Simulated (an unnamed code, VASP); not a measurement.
**Two plane-wave programs on In4GaP6**

```xyz
11
Lattice="0.0000 0.0000 6.8110 0.0000 7.1857 0.0000 -6.2230 -3.5929 0.0000" Properties=species:S:1:pos:R:3 pbc="T T T"
Ga   -2.0743    1.1976    3.4070
In   -6.2230    1.1976    3.4070
In   -4.1487    2.3952    0.0015
In   -6.2230   -1.1976    0.0015
In   -2.0743    5.9881    0.0015
P    -2.0743    1.1976    5.9581
P    -4.1487    4.7905    5.9581
P    -6.2230    1.1976    5.9581
P    -4.1487    2.3952    2.5526
P    -6.2230   -1.1976    2.5526
P    -2.0743    5.9881    2.5526
```

Change from the starting cell: Ga on a In site beside a In vacancy, charge +0, atoms relaxed.

Alike in both runs: task relaxation of the atoms; functional PBEsol; k mesh 2 × 2 × 2; occupations gaussian, width 0.02 eV; collinear spin.

|  | VASP | unnamed code |
| --- | --- | --- |
| version | VASP 6.6.1 | unnamed code |
| potentials or method | VASP PAW PBE potentials, release 64 (Ga_d, In_d, P) | scalar-relativistic, plane waves, PAW |
| plane-wave cutoff (eV) | 520 | 420 |
| valence electrons in the cell | 95 | 95 |

VASP gave:

```
gap on the k mesh at the Fermi level, each at its own relaxed structure (eV) : none
net moment per atom (μB)                                                     : 0.07
size of the moment on the site where the two differ most (μB)                : 0.04
```

Which values does the unnamed code return?

gap on the k mesh at the Fermi level, each at its own relaxed structure (eV): none; net moment per atom (μB): 0.07; size of the moment on the site where the two differ most (μB): 0.05.

VASP's potentials were made for PBE, not for PBEsol. Site moments also hang on the region over which each program counts them. A gap of «none» marks a metal or a gap that the smearing closes. The unnamed code's warnings: magnetization residual over threshold, seeded moment not kept.

The k mesh is coarse, so the values compare programs but aren't converged.

Time and hardware:

|  | VASP | unnamed code |
| --- | --- | --- |
| wall time | not given | 99 s |
| run on | 4 cores (one MPI rank each) | 4 threads |
| processor | Intel Xeon Platinum 8259CL (Skylake/Cascade Lake) | Intel Xeon Platinum 8488C (Sapphire Rapids) |
| launch command | `mpirun -np 4 vasp_std > vasp.out` | `dft run input.yaml --threads 4 --pin off --max-ram 10240MiB --backend cpu --events-out ev --progress --plain --runs-dir out` |

Each time is that of a single run on a shared host, so it is rough. The unnamed code's time covers its whole relaxation, of 9 steps. The unnamed code was a development build.
